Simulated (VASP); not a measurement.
A run of VASP 6.6.1:

INCAR

```
SYSTEM = Tl
  PREC = Accurate
  ENCUT = 520
  EDIFF = 1E-7
  ISMEAR = -1
  SIGMA = 0.1
  LREAL = .False.
  LASPH = .True.
  NELM = 100
  ALGO = Normal
  ISIF = 2
  LWAVE = .False.
  LCHARG = .False.
  NBANDS = 20
```

Contents of KPOINTS:

```
regular mesh
0
Gamma
  10 10 10
  0 0 0
```

Contents of POSCAR:

```
Tl
1.0
    0.0000000000      2.8134813065      2.8134813065
    2.8134813065      0.0000000000      2.8134813065
    2.8134813065      2.8134813065      0.0000000000
Tl
2
Direct
   -0.1250000000     -0.1250000000     -0.1250000000
    0.1250000000      0.1250000000      0.1250000000
```

Potentials or basis: VASP PAW LDA potentials, release 64 (Tl_d).

Run with:

```bash
$ cat potpaw_LDA.64/Tl_d/POTCAR > POTCAR
$ mpirun -np 1 vasp_std > vasp.out
```

Hardware: 1 thread of Intel Xeon 8481C, with other jobs on the host.

Question: Estimate the wall time of this run.

Answer: Wall time 25 s on 1 thread of Intel Xeon 8481C, on a shared host, peak memory 0.17 GiB. Counts: scf iterations 12, k points 47.
